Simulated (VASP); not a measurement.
A run of VASP 6.6.1 is set up as follows.

INCAR

```
ALGO = Normal ; EDIFF = 1E-6
ENCUT = 500 ; GGA = PE
GGA_COMPAT = F ; ISIF = 2
ISMEAR = 0 ; IVDW = 12
LASPH = T ; LCHARG = T
LELF = T ; LREAL = F
LVHAR = T ; LWAVE = F
NBANDS = 16 ; NELM = 120
PREC = Accurate ; SIGMA = 0.02
```

The input KPOINTS:

```
k-points
0
Gamma
  8 8 8
```

Contents of POSCAR:

```
InP
1.0
    0.0000000000      2.9471874005      2.9471874005
    2.9471874005      0.0000000000      2.9471874005
    2.9471874005      2.9471874005      0.0000000000
In P
1 1
Direct
    0.0000000000      0.0000000000      0.0000000000
    0.2500000000      0.2500000000      0.2500000000
```

Potentials or basis: VASP PAW PBE potentials, release 64 (In_d, P).

The run is started by

```sh
$ cat potpaw_PBE.64/In_d/POTCAR potpaw_PBE.64/P/POTCAR > POTCAR
$ mpirun -np 1 vasp_std > vasp.out
```

Question: What does it give for the dispersion energy per atom?

Answer: -0.308 eV.

Question: Predict the pressure.

Answer: -0.1 GPa.

Question: What does it give for the band gap on the k mesh?

Answer: 0.62 eV.

Caveat: semilocal functionals underestimate gaps, and a narrow one can read as zero; spin-orbit coupling is left out, which moves the levels of the heavy elements.

Timing: the PBE+D3(BJ) single point behind this (2 atoms in its input) needed 32 s on one MPI rank of Intel Xeon 8259CL. The host was shared with other jobs.
